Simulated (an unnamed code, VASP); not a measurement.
# Ge: VASP beside the unnamed code

The input INCAR:

```
SYSTEM = Ge
ALGO     = Normal         ! electronic algorithm
EDIFF    = 1E-7           ! SCF threshold, eV
ENCUT    = 520            ! plane-wave cutoff, eV
ISIF     = 2              ! what is computed and relaxed
ISMEAR   = 0              ! smearing method
LASPH    = .TRUE.         ! aspherical terms in the spheres
LCHARG   = .FALSE.        ! write CHGCAR
LREAL    = .FALSE.        ! projectors in reciprocal space
LWAVE    = .FALSE.        ! write WAVECAR
NBANDS   = 21             ! bands
NELM     = 80             ! most SCF steps
PREC     = Accurate       ! precision mode
SIGMA    = 0.05           ! smearing width, eV
```

KPOINTS

```
k-points
0
G
  11 11 11
  0 0 0
```

Contents of POSCAR:

```
Ge
1.0
    3.8998406000      0.0000000000      0.0000000000
   -2.8983832107      2.6092396343      0.0000000000
   -0.5007286950     -1.3046198180      3.6408782745
Ge
2
Direct
    0.5000000000      0.5000000000      0.0000000000
    0.2500000000      0.7500000000      0.5000000000
```

File input.yaml:

```yaml
crystal:
  lattice:
    - [3.8998406, 0.0, 0.0]
    - [-2.8983832107, 2.6092396343, 0.0]
    - [-0.500728695, -1.304619818, 3.6408782745]
  atoms:
    - { symbol: Ge, position: [0.5, 0.5, 0.0] }
    - { symbol: Ge, position: [0.25, 0.75, 0.5] }
hamiltonian:
  xc: lda
  pseudopotentials: { kind: paw }
kpoints:
  mp_grid: { grid: [11, 11, 11] }
  band_path:
    path:
      - [[0.0, 0.0, 0.0], [0.0, 0.0, 0.5], [-0.5, 0.5, 0.5], [0.0, 0.0, 0.0], [0.323655812, 0.323655812, -0.323655812], [0.25, 0.25, 0.25], [0.0, 0.5, 0.0], [-0.323655812, 0.676344188, 0.323655812], [-0.5, 0.5, 0.5]]
      - [[0.0, 0.0, 0.5], [0.25, 0.25, 0.25]]
    npoints: 14
scf:
  occupations: { method: gaussian, width: 0.05 }
  n_extra_bands: 6
output:
  forces: true
  stress: true
  eigenvalues: true
  fatbands: true
  write_density: true
  write_potential: true
  elf: true
  volumetric_format: npy
```

Alike in both runs: functional LDA; k mesh 11 × 11 × 11; occupations gaussian, width 0.05 eV; no spin polarisation.

|  | VASP | unnamed code |
| --- | --- | --- |
| version | VASP 6.6.1 | unnamed code |
| potentials or method | VASP PAW LDA potentials, release 64 (Ge_d) | unnamed-code PAW |
| plane-wave cutoff (eV) | 520 | 420 |
| valence electrons in the cell | 28 | 28 |
| task | single point | band structure |

|  | VASP | unnamed code | unnamed code less VASP |
| --- | --- | --- | --- |
| gap on the k mesh at the Fermi level (eV) | none | none | - |
| pressure (GPa) | -2.4 | -2.4 | -0.03 |
| traceless stress, the component that is largest in VASP (GPa) | -0.03 | -0.07 | -0.040 |

LDA's correlation is that of Perdew and Zunger in VASP and of Perdew and Wang (1992) in the unnamed code. A gap of «none» marks a metal or a gap that the smearing closes.

Time and hardware:

|  | VASP | unnamed code |
| --- | --- | --- |
| wall time | not given | 8.1 s |
| run on | 1 core | 1 thread |
| processor | Intel Xeon 6975P-C (Granite Rapids) | Intel Xeon at 2.3 GHz |
| launch command | `mpirun -np 1 vasp_std > vasp.out` | `dft run input.yaml --threads 1 --pin off --max-ram 3584MiB --backend cpu --events-out ev --progress --plain --runs-dir out` |

Each time is that of a single run on a shared host, so it is rough. A time includes anything else that the run computed. The unnamed code was a development build. These times show the scale of the cost.
